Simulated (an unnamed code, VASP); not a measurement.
## Two plane-wave programs on Nb

```
Nb
1.0
     3.32790    0.00000    0.00000
     0.00000    3.32790    0.00000
     0.00000    0.00000   27.98370
Nb
7
Direct
  0.50000 0.50000 0.32162
  0.00000 0.00000 0.38108
  0.50000 0.50000 0.44054
  0.00000 0.00000 0.49925
  0.50000 0.50000 0.55891
  0.00000 0.00000 0.61814
  0.50000 0.50000 0.66949
```

Alike in both runs: task single point; functional PBE; k mesh 18 × 18 × 1; occupations gaussian, width 0.1 eV; no spin polarisation.

|  | VASP | unnamed code |
| --- | --- | --- |
| version | VASP 6.6.1 | unnamed code |
| potentials or method | VASP PAW PBE potentials, release 64 (Nb_sv) | scalar-relativistic, plane waves, PAW |
| plane-wave cutoff (eV) | 520 | 420 |
| valence electrons in the cell | 91 | 91 |

```csv
,VASP,unnamed code,unnamed code less VASP
gap on the k mesh at the Fermi level (eV),none,none,-
rms of the force components (eV/Å),0.338,0.336,-0.0021
```

Atom by atom the forces differ by 0.004 eV/Å (rms over components). A gap of «none» marks a metal or a gap that the smearing closes. The functional is the same, so the differences come from potentials, cutoffs and numerics. The unnamed code's warnings: published levels not confirmed, xc potential rough in thin density.

Cost of the runs:

|  | VASP | unnamed code |
| --- | --- | --- |
| wall time | not given | 63 s |
| run on | 1 core | 1 thread |
| processor | Intel Xeon 8259CL | AMD EPYC 9R45 (Zen 5) |
| launch command | `mpirun -np 1 vasp_std > vasp.out` | `dft run input.yaml --threads 1 --pin off --max-ram 2211MiB --backend cpu --events-out ev --progress --plain --runs-dir out` |

Each run was timed once on a host shared with other jobs, which can slow it. A run may also have computed things that aren't shown. The unnamed code was a development build. These times show the scale of the cost.
